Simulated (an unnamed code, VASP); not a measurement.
## One calculation of Ti2C5, two programs

```
CELL_PARAMETERS angstrom
3.25898 0.00000 0.00000
-1.62949 2.82236 0.00000
0.00000 0.00000 9.83320
ATOMIC_POSITIONS crystal
Ti 0.66667 0.33333 0.85608
Ti 0.66667 0.33333 0.14392
C 0.00000 0.00000 0.23458
C 0.00000 0.00000 0.76542
C 0.00000 0.00000 0.50000
C 0.00000 0.00000 0.36966
C 0.00000 0.00000 0.63034
```

Alike in both runs: functional PBE; k mesh 12 × 12 × 4; occupations gaussian, width 0.1 eV; no spin polarisation.

The unnamed code relaxed the structure, and its values are those at the end. VASP's run is a single point on that final structure, the one shown.

|  | VASP | unnamed code |
| --- | --- | --- |
| version | VASP 6.6.1 | unnamed code |
| potentials or method | VASP PAW PBE potentials, release 64 (Ti_sv, C) | scalar-relativistic, plane waves, PAW |
| plane-wave cutoff (eV) | 600 | 420 |
| valence electrons in the cell | 44 | 44 |

```csv
,VASP,unnamed code,unnamed code less VASP
gap on the k mesh at the Fermi level (eV),none,none,-
pressure (GPa),-0.1,0.0,+0.09
rms of the force components (eV/Å),0.013,0.004,-0.0094
```

A gap of «none» marks a metal or a gap that the smearing closes. The functional is the same, so the differences come from potentials, cutoffs and numerics.

Cost of the runs:

|  | unnamed code | VASP |
| --- | --- | --- |
| wall time | 87 s | not given |
| run on | 1 thread | 1 core |
| processor | Intel Xeon Platinum 8259CL (Skylake/Cascade Lake) | Intel Xeon Platinum 8259CL (Skylake/Cascade Lake) |
| launch command | `dft run input.yaml --threads 1 --pin off --max-ram 2560MiB --backend cpu --events-out ev --progress --plain --runs-dir out` | `mpirun -np 1 vasp_std > vasp.out` |

Each time is that of a single run on a shared host, so it is rough. The unnamed code's time covers its whole relaxation, of 5 steps. The unnamed code was a development build.
